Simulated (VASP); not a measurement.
A run of VASP 6.6.1 is set up as follows.

INCAR

```
PREC = Accurate ; ENCUT = 520
EDIFF = 1E-6 ; ISMEAR = 0
SIGMA = 0.1 ; LREAL = F
LASPH = T ; NELM = 150
ALGO = Normal ; ISIF = 2
LWAVE = F ; LCHARG = F
ISPIN = 2 ; MAGMOM = 0.01 3.07 -0.3 0.06 0.06 0.04
LORBIT = 11 ; LMAXMIX = 4
GGA = PE ; NBANDS = 38
```

Contents of KPOINTS:

```
regular mesh
0
Gamma
  4 4 2
```

The input POSCAR:

```
InWS4
1.0
    4.9140215336      0.0000000000      0.0000000000
    0.0000000000      4.9140215336      0.0000000000
    0.0000000000      0.0000000000      5.6842291662
In W S
1 1 4
Direct
    0.5000000000      0.5000000000      0.0000000000
    0.5000000000      0.5000000000      0.5000000000
    0.0000000000      0.0000000000      0.5000000000
    0.0000000000      0.5000000000      0.0000000000
    0.5000000000      0.0000000000      0.0000000000
    0.0000000000      0.0000000000      0.0000000000
```

Potentials or basis: VASP PAW PBE potentials, release 64 (In_d, W_sv, S).

Command:

```bash
$ cat potpaw_PBE.64/In_d/POTCAR potpaw_PBE.64/W_sv/POTCAR potpaw_PBE.64/S/POTCAR > POTCAR
$ mpirun -np 1 vasp_std > vasp.out
```

Question: Estimate the site moments.

Answer: In +0.01; W +2.94; S -0.21, +0.05, +0.03 (each value once) μB.

Question: Predict the net moment.

Answer: 3.78 μB per cell.

Question: Estimate the pressure.

Answer: 0.0 GPa.

Caveat: the k points lie up to 0.55 Å⁻¹ apart.

Cost: the PBE single point behind this (6 atoms in its input) took 6.2 min on one MPI rank of AMD EPYC 7R43 (Zen 3). The host was shared, so the time is rough.
